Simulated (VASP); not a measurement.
# B3C4 (Pm-3m) in VASP: single point with PBE

Aim: the single point of B3C4 with PBE.

Everything below comes from runs of VASP 6.6.1. Logs are shortened: lines on timing, memory, paths and dates and some standing lists are left out, and cuts for length are marked.

## 1. The cell of the first run

It takes space group Pm-3m (No. 221, cubic). Conventional cell: a = 3.543 Å, b = 3.543 Å, c = 3.543 Å, α = 90.00°, β = 90.00°, γ = 90.00°. B (site symmetry 4/mmm) has 6 C at 1.77 Å within 2.4 Å. Within 2.4 Å of C (site symmetry m-3m) lie 6 B at 1.77 Å. C (site symmetry 4/mmm) has 4 B at 1.77 Å within 2.4 Å.

The cell was generated, and may not be a known phase.

## 2. Single point, PBE

INCAR

```
ALGO     = Normal         # electronic algorithm
EDIFF    = 1E-6           # SCF threshold, eV
ENCUT    = 600            # plane-wave cutoff, eV
GGA      = PE             # functional
GGA_COMPAT= False        
ISIF     = 2              # what is computed and relaxed
ISMEAR   = 0              # smearing method
LASPH    = True           # aspherical terms in the spheres
LCHARG   = False          # write CHGCAR
LREAL    = False          # projectors in reciprocal space
LWAVE    = False          # write WAVECAR
NBANDS   = 22             # bands
NELM     = 120            # most SCF steps
PREC     = Accurate       # precision mode
SIGMA    = 0.2            # smearing width, eV
```

KPOINTS

```
k-points
0
Gamma
  4 4 4
```

POSCAR

```
B3C4
1.0
    3.5432722186      0.0000000000      0.0000000000
    0.0000000000      3.5432722186      0.0000000000
    0.0000000000      0.0000000000      3.5432722186
B C
3 4
Direct
    0.5000000000      0.5000000000      0.0000000000
    0.0000000000      0.5000000000      0.5000000000
    0.5000000000      0.0000000000      0.5000000000
    0.5000000000      0.5000000000      0.5000000000
    0.5000000000      0.0000000000      0.0000000000
    0.0000000000      0.5000000000      0.0000000000
    0.0000000000      0.0000000000      0.5000000000
```

Potentials or basis: VASP PAW PBE potentials, release 64 (B, C).

On the command line:

```sh
$ cat potpaw_PBE.64/B/POTCAR potpaw_PBE.64/C/POTCAR > POTCAR
$ mpirun -np 1 vasp_std > vasp.out
```

OUTCAR:

```text
EDIFF = 1E-6
   ENCUT = 600
   GGA = PE
   ISIF = 2
   ISMEAR = 0
   LASPH = True
   LREAL = False
   NELM = 120
   PREC = Accurate

 ion  position               nearest neighbor table
   1  0.500  0.500  0.000-   4 1.77   5 1.77   6 1.77   4 1.77   5 1.77   6 1.77
   2  0.000  0.500  0.500-   4 1.77   6 1.77   7 1.77   6 1.77   7 1.77   4 1.77
   3  0.500  0.000  0.500-   4 1.77   5 1.77   7 1.77   5 1.77   4 1.77   7 1.77
   4  0.500  0.500  0.500-   1 1.77   2 1.77   3 1.77   1 1.77   3 1.77   2 1.77
   5  0.500  0.000  0.000-   1 1.77   3 1.77   3 1.77   1 1.77
   6  0.000  0.500  0.000-   1 1.77   2 1.77   2 1.77   1 1.77
   7  0.000  0.000  0.500-   2 1.77   3 1.77   2 1.77   3 1.77

  LATTYP: Found a simple cubic cell.
 ALAT       =     3.5432722186

  Lattice vectors:

 A1 = (   3.5432722186,   0.0000000000,   0.0000000000)
 A2 = (   0.0000000000,   3.5432722186,   0.0000000000)
 A3 = (   0.0000000000,   0.0000000000,   3.5432722186)

Analysis of symmetry for initial positions (statically):
=====================================================================
 Subroutine PRICEL returns:
 Original cell was already a primitive cell.

 Routine SETGRP: Setting up the symmetry group for a
 simple cubic supercell.

 Subroutine GETGRP returns: Found 48 space group operations
 (whereof 48 operations were pure point group operations)
 out of a pool of 48 trial point group operations.

The static configuration has the point symmetry O_h .

Analysis of symmetry for dynamics (positions and initial velocities):
=====================================================================
 Subroutine PRICEL returns:
 Original cell was already a primitive cell.

 Routine SETGRP: Setting up the symmetry group for a
 simple cubic supercell.

 Subroutine GETGRP returns: Found 48 space group operations
 (whereof 48 operations were pure point group operations)
 out of a pool of 48 trial point group operations.

The dynamic configuration has the point symmetry O_h .

 Subroutine INISYM returns: Found 48 space group operations
 (whereof 48 operations are pure point group operations),
 and found     1 'primitive' translations

----------------------------------------------------------------------------------------

                                     Primitive cell

  volume of cell :      44.4850

  direct lattice vectors                    reciprocal lattice vectors
[... 84 lines left out ...]
   EDIFFG = 0.1E-04   stopping-criterion for IOM
   NSW    =      0    number of steps for IOM
   IBRION =     -1    ionic relax: 0-MD 1-quasi-New 2-CG
   NFREE  =      0    steps in history (QN), initial steepest desc. (CG)
   ISIF   =      2    stress and relaxation
   ISYM   =      2    0-nonsym 1-usesym 2-fastsym
   POTIM  = 0.5000    time-step for ionic-motion
   TEBEG  =    0.0;   TEEND  =   0.0 temperature during run
   PSTRESS=    0.0 pullay stress
   NELECT =      25.0000    total number of electrons
   NUPDOWN=      -1.0000    fix difference up-down
   EMIN   =  10.00;   EMAX   =-10.00  energy-range for DOS
   EFERMI =   0.00;   METHOD = LEGACY
   ISMEAR =     0;   SIGMA  =   0.20  broadening in eV -4-tet -1-fermi 0-gaus
   EFERMI_NEDOS =   21; number of points for ismear=-14 and -15
   IALGO  =     38    algorithm
   IMIX   =      4    mixing-type and parameters
     AMIX     =   0.40;   BMIX     =  1.00
     AMIX_MAG =   1.60;   BMIX_MAG =  1.00
  volume/ion in A,a.u.               =       6.35        42.89
  Fermi-wavevector in a.u.,A,eV,Ry     =   1.350984  2.552990 24.832791  1.825159
  Thomas-Fermi vector in A             =   2.478444
   LORBIT       =      0    0 simple, 1 ext, 2 COOP (PROOUT), +10 PAW based schemes
   GGA     = PE    functional components
   LHFCALC =     F    Hartree Fock is set to
   AEXX    =    0.0000 exact exchange contribution
   IVDW    =     0    specifies the selected vdW correction
   LEPSILON=     F    determine dielectric tensor
   LRPA    =     F    only Hartree local field effects (RPA)
 non-spin polarized calculation
 Gauss-broadening in eV      SIGMA  =   0.20
  energy-cutoff  :      600.00
  volume of cell :       44.48
 maximum number of plane-waves:      1503
   NGX = 15   NGY = 15   NGZ = 15

 number of electron      25.0000000 magnetization

 Free energy of the ion-electron system (eV)
  ---------------------------------------------------
  ext. energy  EPLUGINS =         0.00000000
  ---------------------------------------------------
  free energy    TOTEN  =       -44.44578880 eV

  energy without entropy =      -44.40483879  energy(sigma->0) =      -44.42531380

 E-fermi :   7.8018     XC(G=0): -12.8064

 val. band max:        7.7354234562   @ k =   0.5000   0.2500   0.2500
 cond. band min:       7.8624832321   @ k =   0.5000   0.0000   0.0000
 fundamental gap:      0.1270597759
 Fermi energy:         7.8018244018

 k-point     1 :       0.0000    0.0000    0.0000
  band No.  band energies     occupation
      1     -10.6444      2.00000
      2      -1.5638      2.00000
      3      -1.5638      2.00000
      4      -1.5638      2.00000
      5      -1.4934      2.00000
      6      -1.4934      2.00000
[... 239 lines left out ...]
     21      13.7864      0.00000
     22      18.2319      0.00000

------------------------ aborting loop because EDIFF is reached ----------------------------------------

  FORCE on cell =-STRESS in cart. coord.  units (eV):
  Direction    XX          YY          ZZ          XY          YZ          ZX
  --------------------------------------------------------------------------------------
  -------------------------------------------------------------------------------------
  Total       -0.1999226     -0.1999226     -0.1999226     -0.0000000     -0.0000000      0.0000000
  in kB       -7.2004373     -7.2004373     -7.2004373     -0.0000000     -0.0000000      0.0000000
  external PRESSURE =      -7.2004373 kB  Pullay stress =       0.0000000 kB

 VOLUME and BASIS-vectors are now :
 -----------------------------------------------------------------------------
  energy-cutoff  :      600.00
  volume of cell :       44.48
      direct lattice vectors                 reciprocal lattice vectors
     3.543272219  0.000000000  0.000000000     0.282224999  0.000000000  0.000000000
     0.000000000  3.543272219  0.000000000     0.000000000  0.282224999  0.000000000
     0.000000000  0.000000000  3.543272219     0.000000000  0.000000000  0.282224999

 POSITION                                       TOTAL-FORCE (eV/Angst)
 -----------------------------------------------------------------------------------
      1.77164      1.77164      0.00000         0.000000      0.000000      0.000000
      0.00000      1.77164      1.77164         0.000000      0.000000      0.000000
      1.77164      0.00000      1.77164         0.000000      0.000000      0.000000
      1.77164      1.77164      1.77164         0.000000      0.000000      0.000000
      1.77164      0.00000      0.00000         0.000000      0.000000      0.000000
      0.00000      1.77164      0.00000         0.000000      0.000000      0.000000
      0.00000      0.00000      1.77164         0.000000      0.000000      0.000000
 -----------------------------------------------------------------------------------
    total drift:                                0.000000      0.000000     -0.000000

  FREE ENERGIE OF THE ION-ELECTRON SYSTEM (eV)
  ---------------------------------------------------
  free  energy   TOTEN  =       -44.4457888012 eV

  energy  without entropy=      -44.4048387936  energy(sigma->0) =      -44.42531380
```

stdout:

```text
POSCAR found type information on POSCAR B C
 POSCAR found :  2 types and       7 ions
 scaLAPACK will be used
 LDA part: xc-table for (Slater+PW92), standard interpolation
 POSCAR, INCAR and KPOINTS ok, starting setup
 FFT: planning ... GRIDC
 FFT: planning ... GRID_SOFT
 FFT: planning ... GRID
 WAVECAR not read
 entering main loop
```

It took 13 s on 1 thread of Intel Xeon 8481C, shared host; peak memory 0.15 GiB.

What came out:

- Free energy: -44.4458 eV
- Pressure: -0.7 GPa
- Band gap on the k mesh: zero (an odd number of electrons rules out a gap without spin polarisation)

Caveat: the k points lie up to 0.44 Å⁻¹ apart, too coarse for converged energies and pressures of a metal; an odd number of electrons without spin polarisation forces a metal; a magnetic or distorted state may lie lower.

The gap in the log of VASP goes by the Fermi energy; the results here count the filled bands.